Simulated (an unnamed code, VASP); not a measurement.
**Two plane-wave programs on Si2Br3**

File INCAR:

```
PREC = Accurate
ENCUT = 600
EDIFF = 1E-6
ISMEAR = 0
SIGMA = 0.1
LREAL = False
LASPH = True
NELM = 80
ALGO = Normal
ISIF = 3
LWAVE = False
LCHARG = False
GGA = PE
IBRION = 2
NSW = 90
EDIFFG = -0.04
```

File KPOINTS:

```
regular mesh
0
Gamma
  3 3 4
```

File POSCAR:

```
Si2Br3
1.0
    7.2936967316      0.0000000000      0.0000000000
   -3.6468483658      6.3165266570      0.0000000000
    0.0000000000      0.0000000000      3.7733306144
Si Br
2 3
Direct
    0.3333333333      0.6666666667      0.5000000000
    0.6666666667      0.3333333333      0.5000000000
    0.5000000000      0.0000000000      0.0000000000
    0.0000000000      0.5000000000      0.0000000000
    0.5000000000      0.5000000000      0.0000000000
```

Input for the unnamed code:

```yaml
crystal:
  lattice:
    - [7.2936967316, 0.0, 0.0]
    - [-3.6468483658, 6.316526657, 0.0]
    - [0.0, 0.0, 3.7733306144]
  atoms:
    - { symbol: Si, position: [0.3333333333, 0.6666666667, 0.5] }
    - { symbol: Si, position: [0.6666666667, 0.3333333333, 0.5] }
    - { symbol: Br, position: [0.5, 0.0, 0.0] }
    - { symbol: Br, position: [0.0, 0.5, 0.0] }
    - { symbol: Br, position: [0.5, 0.5, 0.0] }
basis:
  ecutwfc: 420
kpoints:
  mp_grid: { grid: [3, 3, 4] }
hamiltonian:
  xc: pbe
scf:
  occupations: { method: gaussian, width: 0.1 }
  lower_state_search: "off"
output:
  forces: true
  stress: true
  eigenvalues: true
relax:
  adjacent_minimum: "off"
  f_tol: 0.04
  max_steps: 70
  cell: { stress_tol: 0.4 }
```

Alike in both runs: task relaxation of cell and atoms; functional PBE; k mesh 3 × 3 × 4; occupations gaussian, width 0.1 eV; no spin polarisation.

|  | VASP | unnamed code |
| --- | --- | --- |
| version | VASP 6.6.1 | unnamed code |
| potentials or method | VASP PAW PBE potentials, release 64 (Si, Br) | scalar-relativistic, plane waves, PAW |
| plane-wave cutoff (eV) | 600 | 420 |
| valence electrons in the cell | 29 | 29 |

|  | VASP | unnamed code | unnamed code less VASP |
| --- | --- | --- | --- |
| gap on the k mesh at the Fermi level, each at its own relaxed structure (eV) | none | none | - |
| relaxed volume (Å³/atom) | 35.21 | 35.25 | +0.044 |
| relaxed length of the cell vector where the two differ most in proportion (Å) | 3.641 | 3.645 | +0.0042 |

A gap of «none» marks a metal or a gap that the smearing closes.

The k mesh is coarse, so the values compare programs but aren't converged.

Time and hardware:

- unnamed code: 23 s of wall time on 1 thread of an Intel Xeon at 2.5 GHz (Skylake/Cascade Lake), started by `dft run input.yaml --threads 1 --pin off --max-ram 2560MiB --backend cpu --events-out ev --progress --plain --runs-dir out`.

Each run was timed once on a shared host, so it is rough. The unnamed code's time covers its whole relaxation, of 4 steps. The unnamed code was a development build. These times show the scale of the cost.
